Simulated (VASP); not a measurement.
Input of a VASP 6.6.1 run:

The input INCAR:

```
SYSTEM = BaZrO3
PREC = Accurate ; ENCUT = 520
EDIFF = 1E-6 ; ISMEAR = -1
SIGMA = 0.02 ; LREAL = .False.
LASPH = .True. ; NELM = 80
ALGO = Normal ; ISIF = 2
LWAVE = .False. ; LCHARG = .True.
GGA = PE ; LELF = .True.
LVHAR = .True. ; NBANDS = 28
```

Contents of KPOINTS:

```
regular mesh
0
Gamma
  6 6 6
  0 0 0
```

File POSCAR:

```
BaZrO3
1.0
    4.1056849517      0.0000000000      0.0000000000
    0.0000000000      4.1056849517      0.0000000000
    0.0000000000      0.0000000000      4.1056849517
Ba Zr O
1 1 3
Direct
    0.0000000000      0.0000000000      0.0000000000
    0.5000000000      0.5000000000      0.5000000000
    0.0000000000      0.5000000000      0.5000000000
    0.5000000000      0.0000000000      0.5000000000
    0.5000000000      0.5000000000      0.0000000000
```

Potentials or basis: VASP PAW PBE potentials, release 64 (Ba_sv, Zr_sv, O).

Launch:

```console
$ cat potpaw_PBE.64/Ba_sv/POTCAR potpaw_PBE.64/Zr_sv/POTCAR potpaw_PBE.64/O/POTCAR > POTCAR
$ mpirun -np 1 vasp_std > vasp.out
```

Q: What does it give for the pressure?

A: 17.2 GPa.

Q: Predict the band gap on the k mesh.

A: 3.32 eV (least direct gap 3.46 eV).

Caveat: the cell differs from its parent crystal (strain -2.4%); the cell stands under pressure; spin-orbit coupling is left out, which moves the levels of the heavy elements. A k mesh can miss the band edges.

Timing: the PBE single point behind this (5 atoms in its input) needed 18 s of wall time on one MPI rank of Intel Xeon Platinum 8488C (Sapphire Rapids). The host was shared with other jobs.
